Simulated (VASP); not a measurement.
Input of a VASP 6.6.1 run:

File INCAR:

```
PREC     = Accurate       # precision mode
ENCUT    = 500            # plane-wave cutoff, eV
EDIFF    = 1E-7           # SCF threshold, eV
ISMEAR   = -1             # smearing method
SIGMA    = 0.03           # smearing width, eV
LREAL    = F              # projectors in reciprocal space
LASPH    = T              # aspherical terms in the spheres
NELM     = 120            # most SCF steps
ALGO     = Normal         # electronic algorithm
ISIF     = 3              # what is computed and relaxed
LWAVE    = F              # write WAVECAR
LCHARG   = F              # write CHGCAR
GGA      = PS             # functional
IBRION   = 2              # ionic algorithm
NSW      = 100            # ionic steps
EDIFFG   = -0.01          # ionic threshold
GGA_COMPAT= F            
NELMIN   = 4
```

The input KPOINTS:

```
Automatic mesh
0
Gamma
  6 4 4
```

The input POSCAR:

```
InSbH6
1.0
    4.2564001200      0.0000000000      0.0000000000
    0.0000000000      2.8551970900      4.6349619200
    0.0000000000     -2.8551970900      4.6349619200
In Sb H
1 1 6
Direct
    0.5000000000      0.5994390000      0.5994390000
    0.0000000000      0.9019570000      0.9019570000
    0.0000000000      0.9347750000      0.3849840000
    0.0000000000      0.3849840000      0.9347750000
    0.0000000000      0.4138560000      0.4138560000
    0.5000000000      0.5702260000      0.1132460000
    0.5000000000      0.1132460000      0.5702260000
    0.5000000000      0.0815180000      0.0815180000
```

Potentials or basis: VASP PAW PBE potentials, release 64 (In_d, Sb_d_GW, H).

Launch:

```bash
$ cat potpaw_PBE.64/In_d/POTCAR potpaw_PBE.64/Sb_d_GW/POTCAR potpaw_PBE.64/H/POTCAR > POTCAR
$ mpirun -np 1 vasp_std > vasp.out
```

Q: Estimate the relaxed volume.

A: 10.76 Å³/atom.

Q: What does it give for the space group after relaxing (to 0.1 Å)?

A: Amm2 (No. 38).

Q: Estimate the relaxed cell.

A: a = 3.272 Å, b = 5.254 Å, c = 5.254 Å, α = 72.38°, β = 90.00°, γ = 90.00°.

Q: What does it give for the band gap on the k mesh?

A: Zero (bands 17 and 18 overlap by 2.64 eV).

Forces on the atoms (eV/Å):
```
In   0.000  0.000  0.007
Sb   0.000  0.000 -0.005
H    0.000 -0.008 -0.001
H    0.000  0.008 -0.001
H    0.000  0.000  0.007
H    0.000 -0.006 -0.004
H    0.000  0.006 -0.004
H    0.000  0.000  0.001
```

Caveat: the volume moved by over 15 % at a fixed basis, so the end points are rough; the PAW data sets were made with another functional, which shifts forces and pressure a little; spin-orbit coupling is left out, which moves the levels of the heavy elements.

The PBEsol cell relaxation behind this (8 atoms in its input) needed 49 min (wall time) on one MPI rank of Intel Xeon Platinum 8259CL (Skylake/Cascade Lake). The host was shared with other jobs, which can slow a run.
